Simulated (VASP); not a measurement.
# Br (P6_3/mmc) in VASP: single point with PBE

Aim: the single point of Br with PBE.

All numbers are computed with VASP 6.6.1; they aren't measurements. Logs are shortened: lines on timing, memory, paths and dates and some standing lists are left out, and cuts for length are marked.

### 1 The cell of the first run

The structure is hexagonal, space group P6_3/mmc (No. 194). Conventional cell: a = 2.986 Å, b = 2.986 Å, c = 4.282 Å, α = 90.00°, β = 90.00°, γ = 120.00°. Within 3.6 Å of Br (site symmetry -6m2) lie 12 Br at 2.75 to 2.99 Å.

### 2 Single point, PBE

INCAR reads:

```
SYSTEM = Br
ALGO = Normal
EDIFF = 1E-6
ENCUT = 500
GGA = PE
GGA_COMPAT = .FALSE.
ISIF = 2
ISMEAR = -1
LASPH = .TRUE.
LCHARG = .FALSE.
LREAL = .FALSE.
LWAVE = .FALSE.
NBANDS = 14
NELM = 120
PREC = Accurate
SIGMA = 0.08
```

KPOINTS reads:

```
k-points
0
G
  15 15 8
  0 0 0
```

POSCAR reads:

```
Br
1.0
    2.9861676810      0.0000000000      0.0000000000
   -1.4930838405      2.5860970717      0.0000000000
    0.0000000000      0.0000000000      4.2818904588
Br
2
Direct
    0.3333333333      0.6666666667      0.2500000000
    0.6666666667      0.3333333333      0.7500000000
```

Potentials or basis: VASP PAW PBE potentials, release 64 (Br).

Run with:

```sh
cat potpaw_PBE.64/Br/POTCAR > POTCAR
mpirun -np 1 vasp_std > vasp.out
```

OUTCAR:

```text
SYSTEM = Br
   EDIFF = 1E-6
   ENCUT = 500
   GGA = PE
   ISIF = 2
   ISMEAR = -1
   LASPH = .TRUE.
   LREAL = .FALSE.
   NELM = 120
   PREC = Accurate

 ion  position               nearest neighbor table
   1  0.333  0.667  0.250-   2 2.75   2 2.75   2 2.75   2 2.75   2 2.75   2 2.75
   2  0.667  0.333  0.750-   1 2.75   1 2.75   1 2.75   1 2.75   1 2.75   1 2.75

  LATTYP: Found a hexagonal cell.
 ALAT       =     2.9861676810
 C/A-ratio  =     1.4339082450

  Lattice vectors:

 A1 = (   2.9861676810,   0.0000000000,   0.0000000000)
 A2 = (  -1.4930838405,   2.5860970717,   0.0000000000)
 A3 = (   0.0000000000,   0.0000000000,   4.2818904588)

Analysis of symmetry for initial positions (statically):
=====================================================================
 Subroutine PRICEL returns:
 Original cell was already a primitive cell.

 Routine SETGRP: Setting up the symmetry group for a
 hexagonal supercell.

 Subroutine GETGRP returns: Found 24 space group operations
 (whereof 12 operations were pure point group operations)
 out of a pool of 24 trial point group operations.

The static configuration has the point symmetry D_3d.
 The point group associated with its full space group is D_6h.

Analysis of symmetry for dynamics (positions and initial velocities):
=====================================================================
 Subroutine PRICEL returns:
 Original cell was already a primitive cell.

 Routine SETGRP: Setting up the symmetry group for a
 hexagonal supercell.

 Subroutine GETGRP returns: Found 24 space group operations
 (whereof 12 operations were pure point group operations)
 out of a pool of 24 trial point group operations.

The dynamic configuration has the point symmetry D_3d.
 The point group associated with its full space group is D_6h.

 Subroutine INISYM returns: Found 24 space group operations
 (whereof 12 operations are pure point group operations),
 and found     1 'primitive' translations

----------------------------------------------------------------------------------------

                                     Primitive cell

  volume of cell :      33.0670

  direct lattice vectors                    reciprocal lattice vectors
     2.986167681  0.000000000  0.000000000     0.334877377  0.193341544  0.000000000
    -1.493083840  2.586097072  0.000000000     0.000000000  0.386683087  0.000000000
     0.000000000  0.000000000  4.281890459     0.000000000  0.000000000  0.233541705

  length of vectors
[... 91 lines left out ...]
   TEBEG  =    0.0;   TEEND  =   0.0 temperature during run
   PSTRESS=    0.0 pullay stress
   NELECT =      14.0000    total number of electrons
   NUPDOWN=      -1.0000    fix difference up-down
   EMIN   =  10.00;   EMAX   =-10.00  energy-range for DOS
   EFERMI =   0.00;   METHOD = LEGACY
   ISMEAR =    -1;   SIGMA  =   0.08  broadening in eV -4-tet -1-fermi 0-gaus
   EFERMI_NEDOS =   21; number of points for ismear=-14 and -15
   IALGO  =     38    algorithm
   IMIX   =      4    mixing-type and parameters
     AMIX     =   0.40;   BMIX     =  1.00
     AMIX_MAG =   1.60;   BMIX_MAG =  1.00
  volume/ion in A,a.u.               =      16.53       111.57
  Fermi-wavevector in a.u.,A,eV,Ry     =   1.229285  2.323012 20.560337  1.511142
  Thomas-Fermi vector in A             =   2.364178
   LORBIT       =      0    0 simple, 1 ext, 2 COOP (PROOUT), +10 PAW based schemes
   GGA     = PE    functional components
   LHFCALC =     F    Hartree Fock is set to
   AEXX    =    0.0000 exact exchange contribution
   IVDW    =     0    specifies the selected vdW correction
   LEPSILON=     F    determine dielectric tensor
   LRPA    =     F    only Hartree local field effects (RPA)
 non-spin polarized calculation
  energy-cutoff  :      500.00
  volume of cell :       33.07
 maximum number of plane-waves:       867
 NGX is ok and might be reduce to    24

 number of electron      13.9999998 magnetization

 Free energy of the ion-electron system (eV)
  ---------------------------------------------------
  ext. energy  EPLUGINS =         0.00000000
  ---------------------------------------------------
  free energy    TOTEN  =        -0.19524948 eV

  energy without entropy =       -0.16459725  energy(sigma->0) =       -0.17992336

 E-fermi :   7.9937     XC(G=0): -11.5964

 val. band max:        7.9912723761   @ k =   0.4667  -0.0000   0.3750
 cond. band min:       8.0019395883   @ k =   0.2667   0.1333   0.5000
 fundamental gap:      0.0106672121
 Fermi energy:         7.9937166444

 k-point     1 :       0.0000    0.0000    0.0000
  band No.  band energies     occupation
      1     -11.7783      2.00000
      2      -6.7945      2.00000
      3      -0.9000      2.00000
      4       7.0235      1.99999
      5       7.0235      1.99999
      6       9.1234      0.00000
      7       9.1234      0.00000
      8      10.9448      0.00000
      9      14.4343      0.00000
     10      18.3255      0.00000
     11      19.2760      0.00000
     12      19.2760      0.00000
     13      21.8850      0.00000
     14      21.9473      0.00000
[... 377 lines left out ...]
      1      -8.1774      2.00000
      2      -7.0069      2.00000
      3       0.5548      2.00000
      4       3.0808      2.00000
      5       3.1728      2.00000
      6       3.2588      2.00000
      7       5.0660      2.00000
      8       6.5075      2.00000
      9      13.6393      0.00000
     10      16.0541      0.00000
     11      20.8223      0.00000
     12      22.2883      0.00000
     13      22.9445      0.00000
     14      24.7810      0.00000

 [... further k-points ...]

------------------------ aborting loop because EDIFF is reached ----------------------------------------

  FORCE on cell =-STRESS in cart. coord.  units (eV):
  Direction    XX          YY          ZZ          XY          YZ          ZX
  --------------------------------------------------------------------------------------
  -------------------------------------------------------------------------------------
  Total        9.7115889      9.7115889      9.7093859      0.0000000     -0.0000000      0.0000000
  in kB      470.5505751    470.5505751    470.4438303      0.0000000     -0.0000000      0.0000000
  external PRESSURE =     470.5149935 kB  Pullay stress =       0.0000000 kB

 VOLUME and BASIS-vectors are now :
 -----------------------------------------------------------------------------
  energy-cutoff  :      500.00
  volume of cell :       33.07
      direct lattice vectors                 reciprocal lattice vectors
     2.986167681  0.000000000  0.000000000     0.334877377  0.193341544  0.000000000
    -1.493083840  2.586097072  0.000000000     0.000000000  0.386683087  0.000000000
     0.000000000  0.000000000  4.281890459     0.000000000  0.000000000  0.233541705

 POSITION                                       TOTAL-FORCE (eV/Angst)
 -----------------------------------------------------------------------------------
     -0.00000      1.72406      1.07047        -0.000000      0.000000      0.000000
      1.49308      0.86203      3.21142         0.000000     -0.000000      0.000000
 -----------------------------------------------------------------------------------
    total drift:                               -0.000000      0.000000      0.000000

  FREE ENERGIE OF THE ION-ELECTRON SYSTEM (eV)
  ---------------------------------------------------
  free  energy   TOTEN  =        -0.1952494763 eV

  energy  without entropy=       -0.1645972460  energy(sigma->0) =       -0.17992336
```

OSZICAR:

```text
N       E                     dE             d eps       ncg     rms          rms(c)
DAV:   1     0.736067895176E+02    0.73607E+02   -0.63742E+03  3780   0.874E+02
DAV:   2     0.292428732795E+01   -0.70683E+02   -0.66135E+02  5162   0.165E+02
DAV:   3    -0.190878482835E+00   -0.31152E+01   -0.30844E+01  4956   0.372E+01
DAV:   4    -0.203637947047E+00   -0.12759E-01   -0.12755E-01  4350   0.284E+00
DAV:   5    -0.203688394151E+00   -0.50447E-04   -0.50447E-04  4968   0.171E-01    0.171E+01
DAV:   6    -0.196046471891E+00    0.76419E-02   -0.74760E-03  4362   0.509E-01    0.102E+01
DAV:   7    -0.195403072914E+00    0.64340E-03   -0.12242E-02  4698   0.674E-01    0.141E-01
DAV:   8    -0.195240148045E+00    0.16292E-03   -0.61640E-04  4380   0.156E-01    0.329E-02
DAV:   9    -0.195246391982E+00   -0.62439E-05   -0.32742E-05  4944   0.366E-02    0.165E-02
DAV:  10    -0.195249084617E+00   -0.26926E-05   -0.22877E-06  4302   0.101E-02    0.115E-02
DAV:  11    -0.195249476261E+00   -0.39164E-06   -0.51054E-07  3210   0.561E-03
   1 F= -.19524948E+00 E0= -.17992336E+00  d E =-.306522E-01
```

Run time: 45 s. Hardware: 1 thread of Intel Xeon 8481C, shared host; peak memory 0.18 GiB.

Results:

```
Free energy            : -0.1952 eV
Pressure               : 47.1 GPa
Band gap on the k mesh : zero (bands 7 and 8 overlap by 3.91 eV)
```

Levels at points of the mesh, in eV from the Fermi level:
```tsv
k point	band 3	band 4	band 5	band 6	band 7	band 8	band 9	band 10	band 11	band 12
(0.00, 0.00, 0.00)	-8.89	-0.97	-0.97	1.13	1.13	2.95	6.44	10.33	11.28	11.28
(0.00, 0.00, 0.50)	-2.92	-2.92	0.05	0.05	0.05	0.05	8.75	8.75	10.65	10.65
```

Caveat: the cell stands under pressure.
